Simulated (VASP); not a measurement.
The system is HfO2.

```
Hf O
1.0
     3.55802    0.00000    0.00000
     0.00000    3.55802    0.00000
     0.00000    0.00000    5.17186
Hf O
2 4
Direct
  0.00000 0.00000 0.00000
  0.50000 0.50000 0.50000
  0.00000 0.50000 0.19721
  0.50000 0.00000 0.30279
  0.50000 0.00000 0.80279
  0.00000 0.50000 0.69721
```

```yaml
Program: VASP 6.6.1
Task: relaxation of cell and atoms
Functional: PBE
Potentials_or_basis: VASP PAW PBE potentials, release 64 (Hf_pv, O)
Cutoff: 600 eV
k_mesh: 8 × 8 × 5
Occupations: fermi-dirac, width 0.05 eV
Spin: no spin polarisation
Hubbard_terms: Hf d U = 3.0 eV
```

At the start: pressure 15.5 GPa; volume 10.91 Å³/atom.

Question: Where does the relaxation end?

Answer: Over 16 steps the energy falls by 35.5 meV/atom and the volume is 11.41 Å³/atom (+4.5 %); space group P4_2/nmc (No. 137, to 0.1 Å) before and after.

The path:
```
step  energy change (eV)  largest force (eV/Å)  pressure (GPa)  volume (Å³)
   1              0.0000                0.5557           15.54        65.47
   2              0.2329                0.2887          -18.33        76.02
   3             -0.1931                0.1524           -0.65        69.48
   4             -0.1932                0.1610           -0.33        69.38
   5             -0.1931                0.1679           -0.05        69.30
   6             -0.1975                0.1467            0.03        69.18
   7             -0.2071                0.0894            0.28        68.81
   8             -0.2120                0.0015            1.06        68.09
   9             -0.2064                0.0630           -2.43        68.99
  10             -0.2129                0.0175            0.07        68.33
  11             -0.2129                0.0169            0.10        68.33
  12             -0.2131                0.0104            0.08        68.35
  13             -0.2131                0.0077            0.08        68.36
  14             -0.2131                0.0084           -0.12        68.44
  15             -0.2132                0.0087           -0.17        68.46
  16             -0.2132                0.0062           -0.10        68.45
```

Final structure:
```cif
data_structure
_symmetry_space_group_name_H-M 'P 1'
_symmetry_Int_Tables_number 1
_cell_length_a 3.6276
_cell_length_b 3.6276
_cell_length_c 5.2015
_cell_angle_alpha 90.000
_cell_angle_beta 90.000
_cell_angle_gamma 90.000
_cell_volume 68.45
loop_
_atom_site_label
_atom_site_type_symbol
_atom_site_fract_x
_atom_site_fract_y
_atom_site_fract_z
_atom_site_occupancy
Hf1 Hf 0.00000 0.00000 0.00000 1
Hf2 Hf 0.50000 0.50000 0.50000 1
O1 O 0.00000 0.50000 0.21179 1
O2 O 0.50000 0.00000 0.28821 1
O3 O 0.50000 0.00000 0.78821 1
O4 O 0.00000 0.50000 0.71179 1
```

Time and hardware: the PBE+U cell relaxation behind this (6 atoms in its input) took 20 min (wall time) on one MPI rank of AMD EPYC 7R43 (Zen 3). Command: `mpirun -np 1 vasp_std > vasp.out`. The host was shared with other jobs, which can slow a run.
